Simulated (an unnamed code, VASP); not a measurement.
**One calculation of CuO, two programs**

File INCAR:

```
SYSTEM = CuO
ALGO = Normal
EDIFF = 1E-6
ENCUT = 820
GGA_COMPAT = .FALSE.
ISIF = 2
ISMEAR = -1
LASPH = .TRUE.
LCHARG = .TRUE.
LELF = .TRUE.
LREAL = .FALSE.
LVHAR = .TRUE.
LWAVE = .FALSE.
NBANDS = 33
NELM = 120
PREC = Accurate
SIGMA = 0.05
```

File KPOINTS:

```
k-points
0
G
  10 10 5
  0 0 0
```

Contents of POSCAR:

```
CuO
1.0
    2.3289133814     -1.7019001459      0.0000000000
    2.3289133814      1.7019001459      0.0000000000
   -0.8547742332      0.0000000000      5.0254824872
Cu O
2 2
Direct
    0.0032000000      0.4968000000      0.0000000000
    0.4968000000      0.0032000000      0.5000000000
    0.5714000000      0.4056000000      0.2537000000
    0.4056000000      0.5714000000      0.7537000000
```

input.yaml

```yaml
crystal:
  lattice:
    - [2.3289133814, -1.7019001459, 0.0]
    - [2.3289133814, 1.7019001459, 0.0]
    - [-0.8547742332, 0.0, 5.0254824872]
  atoms:
    - { symbol: Cu, position: [0.0032, 0.4968, 0.0] }
    - { symbol: Cu, position: [0.4968, 0.0032, 0.5] }
    - { symbol: O, position: [0.5714, 0.4056, 0.2537] }
    - { symbol: O, position: [0.4056, 0.5714, 0.7537] }
hamiltonian:
  xc: lda
  pseudopotentials: { kind: paw }
kpoints:
  mp_grid: { grid: [10, 10, 5] }
scf:
  occupations: { method: fermi_dirac, width: 0.05 }
output:
  forces: true
  stress: true
  eigenvalues: true
```

Alike in both runs: task single point; functional LDA; k mesh 10 × 10 × 5; occupations fermi-dirac, width 0.05 eV; no spin polarisation.

|  | VASP | unnamed code |
| --- | --- | --- |
| version | VASP 6.6.1 | unnamed code |
| potentials or method | VASP PAW LDA potentials, release 64 (Cu_sv_GW, O) | unnamed-code PAW |
| plane-wave cutoff (eV) | 820 | 420 |
| valence electrons in the cell | 50 | 50 |

VASP gave:

* gap on the k mesh at the Fermi level (eV): none
* pressure (GPa): -6.3
* traceless stress, the component that is largest in VASP (GPa): 2.67
* rms of the force components (eV/Å): 0.447

Question: Estimate the unnamed code's values.

Answer: gap on the k mesh at the Fermi level (eV): none; pressure (GPa): -6.1; traceless stress, the component that is largest in VASP (GPa): 2.93; rms of the force components (eV/Å): 0.439.

LDA's correlation is that of Perdew and Zunger in VASP and of Perdew and Wang (1992) in the unnamed code. Atom by atom the forces differ by 0.018 eV/Å (rms over components). A gap of «none» marks a metal or a gap that the smearing closes.

Time and hardware:

- unnamed code: 8.4 s of wall time on 2 threads of an Arm Neoverse V1, started by `dft run input.yaml --threads 2 --pin off --max-ram 5632MiB --backend cpu --events-out ev --progress --plain --runs-dir out`.

Each time is that of a single run on a shared host, so it is rough. A run may also have computed things that aren't shown. The unnamed code was a development build.
